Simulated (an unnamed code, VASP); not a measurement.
# Ge in VASP and in the unnamed code

```xyz
2
Lattice="0.0000 2.8288 2.8005 2.8288 0.0000 2.8005 2.8288 2.8288 0.0000" Properties=species:S:1:pos:R:3 pbc="T T T"
Ge    2.8288    2.8288    2.8005
Ge    4.2432    4.2432    4.2007
```

Change from the starting cell: zz strain of -1 %.

Alike in both runs: task single point; functional PBEsol; k mesh 11 × 11 × 11; occupations fermi-dirac, width 0.05 eV; no spin polarisation.

|  | VASP | unnamed code |
| --- | --- | --- |
| version | VASP 6.6.1 | unnamed code |
| potentials or method | VASP PAW PBE potentials, release 64 (Ge_d), cutoff 520 eV | all-electron LAPW, scalar-relativistic |

The unnamed code gave:

```
pressure (GPa)                                                : 1.4
traceless stress, the component that is largest in VASP (GPa) : 0.47
```

Problem. Which values does VASP return?

Solution. Pressure (GPa): 1.3; traceless stress, the component that is largest in VASP (GPa): 0.47.

VASP's potentials were made for PBE, not for PBEsol. The unnamed code ran all-electron here, and VASP with PAW potentials.

How long it took:

|  | VASP | unnamed code |
| --- | --- | --- |
| wall time | not given | 30 s |
| run on | 1 core | 1 thread |
| processor | Intel Xeon Platinum 8488C (Sapphire Rapids) | Intel Xeon Platinum 8488C (Sapphire Rapids) |
| launch command | `mpirun -np 1 vasp_std > vasp.out` | `dft run input.yaml --threads 1 --pin off --max-ram 3072MiB --backend cpu --events-out ev --progress --plain --runs-dir out` |

Each time is that of a single run on a shared host, so it is rough. A run may also have computed things that aren't shown. The unnamed code was a development build. These times show the scale of the cost.
